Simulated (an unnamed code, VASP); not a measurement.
## Two plane-wave programs on TiH

INCAR

```
  PREC = Accurate
  ENCUT = 520
  EDIFF = 1E-7
  ISMEAR = 0
  SIGMA = 0.15
  LREAL = False
  LASPH = True
  NELM = 60
  ALGO = Normal
  ISIF = 2
  LWAVE = False
  LCHARG = False
  NBANDS = 14
```

The input KPOINTS:

```
regular mesh
0
Gamma
  18 18 18
```

Contents of POSCAR:

```
TiH
1.0
    0.0000000000      2.0516219871      2.0516219871
    2.0994247794      0.0000000000      2.0516219871
    2.0994247794      2.0516219871      0.0000000000
Ti H
1 1
Direct
   -0.0007636598      0.0007636598      0.0007636598
    0.5362639904      0.4637360096      0.4637360096
```

Input for the unnamed code:

```yaml
crystal:
  lattice:
    - [0.0, 2.0516219871, 2.0516219871]
    - [2.0994247794, 0.0, 2.0516219871]
    - [2.0994247794, 2.0516219871, 0.0]
  atoms:
    - { symbol: Ti, position: [-0.0007636598, 0.0007636598, 0.0007636598] }
    - { symbol: H, position: [0.5362639904, 0.4637360096, 0.4637360096] }
basis:
  ecutwfc: 520.0
kpoints:
  mp_grid: { grid: [18, 18, 18] }
hamiltonian:
  xc: lda
scf:
  occupations: { method: gaussian, width: 0.15 }
output:
  forces: true
  stress: true
  eigenvalues: true
```

Change from the starting cell: mode 4 frozen in at -0.149 Å, normal strain along x +0.0233.

Alike in both runs: task single point; functional LDA; k mesh 18 × 18 × 18; occupations gaussian, width 0.15 eV; no spin polarisation.

|  | VASP | unnamed code |
| --- | --- | --- |
| version | VASP 6.6.1 | unnamed code |
| potentials or method | VASP PAW LDA potentials, release 64 (Ti_sv, H) | scalar-relativistic, plane waves, PAW |
| plane-wave cutoff (eV) | 520 | 520 |
| valence electrons in the cell | 13 | 13 |

VASP gave:

| Quantity | Value |
| --- | --- |
| gap on the k mesh at the Fermi level (eV) | none |
| pressure (GPa) | -2.6 |
| traceless stress, the component that is largest in VASP (GPa) | 4.00 |
| rms of the force components (eV/Å) | 0.233 |

Problem. Which values does the unnamed code return?

Solution. gap on the k mesh at the Fermi level (eV): none; pressure (GPa): -2.7; traceless stress, the component that is largest in VASP (GPa): 3.99; rms of the force components (eV/Å): 0.231.

LDA's correlation is that of Perdew and Zunger in VASP and of Perdew and Wang (1992) in the unnamed code. Atom by atom the forces differ by 0.002 eV/Å (rms over components). A gap of «none» marks a metal or a gap that the smearing closes.

Run times:

|  | unnamed code | VASP |
| --- | --- | --- |
| wall time | 4.3 s | not given |
| run on | 1 thread | 1 core |
| processor | AMD EPYC 9R45 (Zen 5) | Intel Xeon 8259CL |
| launch command | `dft run input.yaml --threads 1 --pin off --max-ram 2048MiB --backend cpu --events-out ev --progress --plain --runs-dir out` | `mpirun -np 1 vasp_std > vasp.out` |

Each run was timed once on a shared host, so it is rough. A time includes anything else that the run computed. The unnamed code was a development build. These times show the scale of the cost.
